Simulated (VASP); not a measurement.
# InAs (C2) in VASP: single point with PBE

Aim: the single point of InAs with PBE.

Program: VASP 6.6.1. These are calculated values, not measurements. Logs are shortened: lines on timing, memory, paths and dates and some standing lists are left out, and cuts for length are marked.

### 1 The cell of the first run

It takes space group C2 (No. 5, monoclinic). Conventional cell: a = 6.187 Å, b = 6.187 Å, c = 6.187 Å, α = 90.00°, β = 90.00°, γ = 90.00°. In (site symmetry 1) has 4 As at 2.58 to 2.79 Å within 3.4 Å. As (site symmetry 2) has 4 In at 2.58 to 2.79 Å within 3.4 Å. As (site symmetry 2) has 4 In at 2.61 to 2.75 Å within 3.4 Å.

### 2 Single point, PBE (atoms displaced along several vibrational modes)

INCAR

```
SYSTEM = InAs
PREC = Accurate
ENCUT = 500
EDIFF = 1E-6
ISMEAR = 0
SIGMA = 0.15
LREAL = .FALSE.
LASPH = .TRUE.
NELM = 120
ALGO = Normal
ISIF = 2
LWAVE = .FALSE.
LCHARG = .FALSE.
GGA = PE
NBANDS = 26
GGA_COMPAT = .FALSE.
```

KPOINTS

```
regular mesh
0
G
  10 10 8
  0 0 0
```

POSCAR

```
InAs
1.0
    0.0000000000     -3.0934008791     -3.0934008791
    0.0000000000      3.0934008791     -3.0934008791
    6.1868017581      0.0000000000      0.0000000000
In As
2 2
Direct
    0.4886572510      0.5078528745      0.5000000000
   -0.0078528745      0.0113427490      0.0000000000
    0.0181030530      0.4818969470      0.2500000000
    0.5113144081     -0.0113144081      0.7500000000
```

Potentials or basis: VASP PAW PBE potentials, release 64 (In_d, As).

Run with:

```bash
cat potpaw_PBE.64/In_d/POTCAR potpaw_PBE.64/As/POTCAR > POTCAR
mpirun -np 1 vasp_std > vasp.out
```

OUTCAR:

```text
SYSTEM = InAs
   PREC = Accurate
   ENCUT = 500
   EDIFF = 1E-6
   ISMEAR = 0
   LREAL = .FALSE.
   LASPH = .TRUE.
   NELM = 120
   ISIF = 2
   GGA = PE

 ion  position               nearest neighbor table
   1  0.489  0.508  0.500-   3 2.58   4 2.61   4 2.75   3 2.79
   2  0.992  0.011  0.000-   3 2.58   4 2.61   4 2.75   3 2.79
   3  0.018  0.482  0.250-   1 2.58   2 2.58   2 2.79   1 2.79
   4  0.511  0.989  0.750-   1 2.61   2 2.61   1 2.75   2 2.75

  LATTYP: Found a simple tetragonal cell.
 ALAT       =     4.3747294771
 C/A-ratio  =     1.4142135624

  Lattice vectors:

 A1 = (   0.0000000000,  -3.0934008791,  -3.0934008791)
 A2 = (   0.0000000000,   3.0934008791,  -3.0934008791)
 A3 = (   6.1868017581,   0.0000000000,   0.0000000000)

Analysis of symmetry for initial positions (statically):
=====================================================================
 Subroutine PRICEL returns:
 Original cell was already a primitive cell.

 Routine SETGRP: Setting up the symmetry group for a
 simple tetragonal supercell.

 Subroutine GETGRP returns: Found  2 space group operations
 (whereof  1 operations were pure point group operations)
 out of a pool of 16 trial point group operations.

The static configuration has the point symmetry C_1 .
 The point group associated with its full space group is C_2 .

Analysis of symmetry for dynamics (positions and initial velocities):
=====================================================================
 Subroutine PRICEL returns:
 Original cell was already a primitive cell.

 Routine SETGRP: Setting up the symmetry group for a
 simple tetragonal supercell.

 Subroutine GETGRP returns: Found  2 space group operations
 (whereof  1 operations were pure point group operations)
 out of a pool of 16 trial point group operations.

The dynamic configuration has the point symmetry C_1 .
 The point group associated with its full space group is C_2 .

 Subroutine INISYM returns: Found  2 space group operations
 (whereof  1 operations are pure point group operations),
 and found     1 'primitive' translations

----------------------------------------------------------------------------------------

                                     Primitive cell

  volume of cell :     118.4046

  direct lattice vectors                    reciprocal lattice vectors
     0.000000000 -3.093400879 -3.093400879     0.000000000 -0.161634402 -0.161634402
     0.000000000  3.093400879 -3.093400879     0.000000000  0.161634402 -0.161634402
     6.186801758  0.000000000  0.000000000     0.161634402  0.000000000  0.000000000

  length of vectors
     4.374729477  4.374729477  6.186801758     0.228585563  0.228585563  0.161634402

  position of ions in fractional coordinates (direct lattice)
     0.488657251  0.507852875  0.500000000
     0.992147125  0.011342749  0.000000000
     0.018103053  0.481896947  0.250000000
     0.511314408  0.988685592  0.750000000

  ion indices of the primitive-cell ions
   primitive index   ion index
                 1           1
                 2           2
                 3           3
                 4           4

----------------------------------------------------------------------------------------

 KPOINTS: regular mesh

Automatic generation of k-mesh.
 Grid dimensions read from file:
 generate k-points for:   10   10    8

 Generating k-lattice:

  Cartesian coordinates                     Fractional coordinates (reciprocal lattice)
     0.000000000 -0.016163440 -0.016163440     0.100000000  0.000000000  0.000000000
     0.000000000  0.016163440 -0.016163440     0.000000000  0.100000000  0.000000000
     0.020204300  0.000000000  0.000000000     0.000000000  0.000000000  0.125000000

  Length of vectors
     0.022858556  0.022858556  0.020204300

  Shift w.r.t. Gamma in fractional coordinates (k-lattice)
     0.000000000  0.000000000  0.000000000

 Subroutine IBZKPT returns following result:
 ===========================================

 Found    227 irreducible k-points:

 Following reciprocal coordinates:
            Coordinates               Weight
  0.000000  0.000000  0.000000      1.000000
  0.100000  0.000000  0.000000      4.000000
  0.200000  0.000000  0.000000      4.000000
  0.300000  0.000000  0.000000      4.000000
  0.400000  0.000000  0.000000      4.000000
  0.500000  0.000000  0.000000      2.000000
[... 16 lines left out ...]
  0.300000  0.300000  0.000000      2.000000
 -0.300000  0.300000  0.000000      2.000000
 [... further k-points ...]
   k-points           NKPTS =    227   k-points in BZ     NKDIM =    227   number of bands    NBANDS=     26
   number of dos      NEDOS =    301   number of ions     NIONS =      4
   total plane-waves  NPLWV =  49152
   dimension x,y,z NGX =    32 NGY =   32 NGZ =   48
   dimension x,y,z NGXF=    64 NGYF=   64 NGZF=   96
   ions per type =               2   2
   NGX,Y,Z   is equivalent  to a cutoff of  12.16, 12.16, 12.90 a.u.
   NGXF,Y,Z  is equivalent  to a cutoff of  24.32, 24.32, 25.80 a.u.
 SYSTEM =  InAs
   PREC   = accura    normal or accurate (medium, high low for compatibility)
   ISTART =      0    job   : 0-new  1-cont  2-samecut
   ICHARG =      2    charge: 1-file 2-atom 10-const
   ISPIN  =      1    spin polarized calculation?
   LNONCOLLINEAR =      F non collinear calculations
   LSORBIT =      F    spin-orbit coupling
   LASPH  =      T    aspherical Exc in radial PAW
   ENCUT  =  500.0 eV  36.75 Ry    6.06 a.u.   7.98  7.98 11.28*2*pi/ulx,y,z
   NELM   =    120;   NELMIN=  2; NELMDL= -5     # of ELM steps
   EDIFF  = 0.1E-05   stopping-criterion for ELM
   LREAL  =      F    real-space projection
   EDIFFG = 0.1E-04   stopping-criterion for IOM
   NSW    =      0    number of steps for IOM
   IBRION =     -1    ionic relax: 0-MD 1-quasi-New 2-CG
   NFREE  =      0    steps in history (QN), initial steepest desc. (CG)
   ISIF   =      2    stress and relaxation
   ISYM   =      2    0-nonsym 1-usesym 2-fastsym
   POTIM  = 0.5000    time-step for ionic-motion
   TEBEG  =    0.0;   TEEND  =   0.0 temperature during run
   PSTRESS=    0.0 pullay stress
   NELECT =      36.0000    total number of electrons
   NUPDOWN=      -1.0000    fix difference up-down
   EMIN   =  10.00;   EMAX   =-10.00  energy-range for DOS
   EFERMI =   0.00;   METHOD = LEGACY
   ISMEAR =     0;   SIGMA  =   0.15  broadening in eV -4-tet -1-fermi 0-gaus
   EFERMI_NEDOS =   21; number of points for ismear=-14 and -15
   IALGO  =     38    algorithm
   IMIX   =      4    mixing-type and parameters
     AMIX     =   0.40;   BMIX     =  1.00
     AMIX_MAG =   1.60;   BMIX_MAG =  1.00
  volume/ion in A,a.u.               =      29.60       199.76
  Fermi-wavevector in a.u.,A,eV,Ry     =   1.100828  2.080263 16.487843  1.211822
  Thomas-Fermi vector in A             =   2.237245
   LORBIT       =      0    0 simple, 1 ext, 2 COOP (PROOUT), +10 PAW based schemes
   GGA     = PE    functional components
   LHFCALC =     F    Hartree Fock is set to
   AEXX    =    0.0000 exact exchange contribution
   IVDW    =     0    specifies the selected vdW correction
   LEPSILON=     F    determine dielectric tensor
   LRPA    =     F    only Hartree local field effects (RPA)
 non-spin polarized calculation
 Gauss-broadening in eV      SIGMA  =   0.15
  energy-cutoff  :      500.00
  volume of cell :      118.40
 maximum number of plane-waves:      3048
   NGX = 15   NGY = 15   NGZ = 23

 number of electron      36.0000008 magnetization

 Free energy of the ion-electron system (eV)
  ---------------------------------------------------
  ext. energy  EPLUGINS =         0.00000000
  ---------------------------------------------------
  free energy    TOTEN  =       -15.28358252 eV

  energy without entropy =      -15.28314634  energy(sigma->0) =      -15.28336443

 E-fermi :   4.1097     XC(G=0):  -8.7972

 val. band max:        4.0835954702   @ k =   0.0000   0.0000   0.0000
 cond. band min:       4.4712750210   @ k =   0.5000   0.0000   0.5000
 fundamental gap:      0.3876795507
 Fermi energy:         4.1096899904

 k-point     1 :       0.0000    0.0000    0.0000
  band No.  band energies     occupation
      1     -10.6062      2.00000
      2     -10.4809      2.00000
      3     -10.4769      2.00000
      4     -10.4368      2.00000
      5     -10.4004      2.00000
      6     -10.3910      2.00000
[... 18 lines left out ...]
     25      11.0881      0.00000
     26      12.5705      0.00000

 k-point     2 :       0.1000    0.0000    0.0000
  band No.  band energies     occupation
      1     -10.6033      2.00000
      2     -10.4868      2.00000
      3     -10.4739      2.00000
      4     -10.4357      2.00000
      5     -10.4033      2.00000
      6     -10.3934      2.00000
[... 18 lines left out ...]
     25      11.4822      0.00000
     26      11.9229      0.00000

 k-point     3 :       0.2000    0.0000    0.0000
  band No.  band energies     occupation
      1     -10.5960      2.00000
      2     -10.5020      2.00000
      3     -10.4674      2.00000
      4     -10.4319      2.00000
      5     -10.4107      2.00000
      6     -10.3982      2.00000
[... 18 lines left out ...]
     25      11.1412      0.00000
     26      11.4603      0.00000

 k-point     4 :       0.3000    0.0000    0.0000
  band No.  band energies     occupation
      1     -10.5868      2.00000
      2     -10.5224      2.00000
      3     -10.4588      2.00000
      4     -10.4270      2.00000
      5     -10.4192      2.00000
      6     -10.4042      2.00000
[... 18 lines left out ...]
     25      10.5122      0.00000
     26      10.6805      0.00000
[... 496 lines left out ...]
      1     -10.5877      2.00000
      2     -10.5704      2.00000
      3     -10.4373      2.00000
      4     -10.4180      2.00000
      5     -10.4119      2.00000
      6     -10.3979      2.00000
[... 18 lines left out ...]
     25      11.0520      0.00000
     26      11.1800      0.00000

 k-point    23 :       0.3000    0.3000    0.0000
  band No.  band energies     occupation
      1     -10.5969      2.00000
      2     -10.5634      2.00000
      3     -10.4325      2.00000
      4     -10.4214      2.00000
      5     -10.4109      2.00000
      6     -10.3905      2.00000
[... 18 lines left out ...]
     25      10.3299      0.00000
     26      10.6057      0.00000

 k-point    24 :      -0.3000    0.3000    0.0000
  band No.  band energies     occupation
      1     -10.5932      2.00000
      2     -10.5692      2.00000
      3     -10.4406      2.00000
      4     -10.4109      2.00000
      5     -10.4039      2.00000
      6     -10.3965      2.00000
[... 18 lines left out ...]
     25      10.4241      0.00000
     26      10.6642      0.00000

 [... further k-points ...]

------------------------ aborting loop because EDIFF is reached ----------------------------------------

  FORCE on cell =-STRESS in cart. coord.  units (eV):
  Direction    XX          YY          ZZ          XY          YZ          ZX
  --------------------------------------------------------------------------------------
  -------------------------------------------------------------------------------------
  Total        0.4800247      0.0870489      0.4749064      0.0000000      0.0000000     -1.9456350
  in kB        6.4953950      1.1778915      6.4261369      0.0000000      0.0000000    -26.3271198
  external PRESSURE =       4.6998078 kB  Pullay stress =       0.0000000 kB

 VOLUME and BASIS-vectors are now :
 -----------------------------------------------------------------------------
  energy-cutoff  :      500.00
  volume of cell :      118.40
      direct lattice vectors                 reciprocal lattice vectors
     0.000000000 -3.093400879 -3.093400879     0.000000000 -0.161634402 -0.161634402
     0.000000000  3.093400879 -3.093400879     0.000000000  0.161634402 -0.161634402
     6.186801758  0.000000000  0.000000000     0.161634402  0.000000000  0.000000000

 POSITION                                       TOTAL-FORCE (eV/Angst)
 -----------------------------------------------------------------------------------
      3.09340      0.05938     -3.08261         0.069086     -0.987418     -0.186353
      0.00000     -3.03402     -3.10420        -0.069086     -0.987418      0.186353
      1.54670      1.43470     -1.54670         0.000000      1.211551      0.000000
      4.64010      1.47670     -4.64010         0.000000      0.763286      0.000000
 -----------------------------------------------------------------------------------
    total drift:                               -0.000000     -0.001733      0.000000

  FREE ENERGIE OF THE ION-ELECTRON SYSTEM (eV)
  ---------------------------------------------------
  free  energy   TOTEN  =       -15.2835825178 eV

  energy  without entropy=      -15.2831463361  energy(sigma->0) =      -15.28336443
```

Run time: 6.2 min. Hardware: 1 thread of Oxide Virtual Turin-like, shared host; peak memory 0.61 GiB.

What came out:

| Property | Result |
| --- | --- |
| Free energy | -15.2836 eV |
| Pressure | 0.5 GPa |
| Largest force | 1.212 eV/Å |
| Band gap on the k mesh | 0.13 eV |

Forces on the atoms (eV/Å):
```
In   0.069 -0.987 -0.186
In  -0.069 -0.987  0.186
As   0.000  1.212  0.000
As   0.000  0.763  0.000
```

Caveat: the cell differs from its parent crystal (atoms displaced along several vibrational modes); the smearing spreads over this small gap; semilocal functionals underestimate gaps, and a narrow one can read as zero; spin-orbit coupling is left out, which moves the levels of the heavy elements; forces of over 1 eV/Å act on the atoms, so gaps and moduli don't describe the material at rest. A k mesh can miss the band edges.

The gap in the log of VASP goes by the Fermi energy; the results here count the filled bands.